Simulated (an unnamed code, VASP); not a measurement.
**Two plane-wave programs on Al2N3**

File INCAR:

```
SYSTEM = Al2N3
PREC     = Accurate       ! precision mode
ENCUT    = 600            ! plane-wave cutoff, eV
EDIFF    = 1E-6           ! SCF threshold, eV
ISMEAR   = 0              ! smearing method
SIGMA    = 0.2            ! smearing width, eV
LREAL    = .FALSE.        ! projectors in reciprocal space
LASPH    = .TRUE.         ! aspherical terms in the spheres
NELM     = 60             ! most SCF steps
ALGO     = Normal         ! electronic algorithm
ISIF     = 3              ! what is computed and relaxed
LWAVE    = .FALSE.        ! write WAVECAR
LCHARG   = .FALSE.        ! write CHGCAR
GGA      = PE             ! functional
IBRION   = 2              ! ionic algorithm
NSW      = 36             ! ionic steps
EDIFFG   = -0.08          ! ionic threshold
```

Contents of KPOINTS:

```
Automatic mesh
0
G
  6 6 2
  0 0 0
```

File POSCAR:

```
Al2N3
1.0
    3.1200000000      0.0000000000      0.0000000000
   -1.5600000000      2.7019992600      0.0000000000
    0.0000000000      0.0000000000     14.0000000000
Al N
4 6
Direct
    0.6666666700      0.3333333300      0.4250000000
    0.3333333300      0.6666666700      0.2750000000
    0.3333333300      0.6666666700      0.5750000000
    0.6666666700      0.3333333300      0.7250000000
    0.0000000000      0.0000000000      0.9610000000
    0.0000000000      0.0000000000      0.0390000000
    0.3333333300      0.6666666700      0.4250000000
    0.6666666700      0.3333333300      0.2750000000
    0.6666666700      0.3333333300      0.5750000000
    0.3333333300      0.6666666700      0.7250000000
```

Input for the unnamed code:

```yaml
crystal:
  lattice:
    - [3.12, 0.0, 0.0]
    - [-1.56, 2.70199926, 0.0]
    - [0.0, 0.0, 14.0]
  atoms:
    - { symbol: Al, position: [0.66666667, 0.33333333, 0.425] }
    - { symbol: Al, position: [0.33333333, 0.66666667, 0.275] }
    - { symbol: Al, position: [0.33333333, 0.66666667, 0.575] }
    - { symbol: Al, position: [0.66666667, 0.33333333, 0.725] }
    - { symbol: "N", position: [0.0, 0.0, 0.961] }
    - { symbol: "N", position: [0.0, 0.0, 0.039] }
    - { symbol: "N", position: [0.33333333, 0.66666667, 0.425] }
    - { symbol: "N", position: [0.66666667, 0.33333333, 0.275] }
    - { symbol: "N", position: [0.66666667, 0.33333333, 0.575] }
    - { symbol: "N", position: [0.33333333, 0.66666667, 0.725] }
basis:
  ecutwfc: 420
kpoints:
  mp_grid: { grid: [6, 6, 2] }
hamiltonian:
  xc: pbe
scf:
  occupations: { method: gaussian, width: 0.2 }
  lower_state_search: "off"
output:
  forces: true
  stress: true
  eigenvalues: true
relax:
  adjacent_minimum: "off"
  f_tol: 0.08
  max_steps: 16
  cell: { stress_tol: 0.8 }
```

Alike in both runs: task relaxation of cell and atoms; functional PBE; k mesh 6 × 6 × 2; occupations gaussian, width 0.2 eV; no spin polarisation.

|  | VASP | unnamed code |
| --- | --- | --- |
| version | VASP 6.6.1 | unnamed code |
| potentials or method | VASP PAW PBE potentials, release 64 (Al, N) | scalar-relativistic, plane waves, PAW |
| plane-wave cutoff (eV) | 600 | 420 |
| valence electrons in the cell | 42 | 42 |

```tsv
	VASP	unnamed code	unnamed code less VASP
gap on the k mesh at the Fermi level, each at its own relaxed structure (eV)	1.76	1.86	+0.096
relaxed volume (Å³/atom)	13.02	13.46	+0.443
relaxed length of the cell vector where the two differ most in proportion (Å)	14.176	14.666	+0.4893
```

Noted on VASP's run: the standard files for N, O and F lose accuracy on very short bonds.

Cost of the runs:

- unnamed code: 58 s of wall time on 1 thread of an Intel Xeon at 2.5 GHz (Skylake/Cascade Lake), started by `dft run input.yaml --threads 1 --pin off --max-ram 2560MiB --backend cpu --events-out ev --progress --plain --runs-dir out`.

Each run was timed once on a host shared with other jobs, which can slow it. The unnamed code's time covers its whole relaxation, of 7 steps. The unnamed code was a development build.
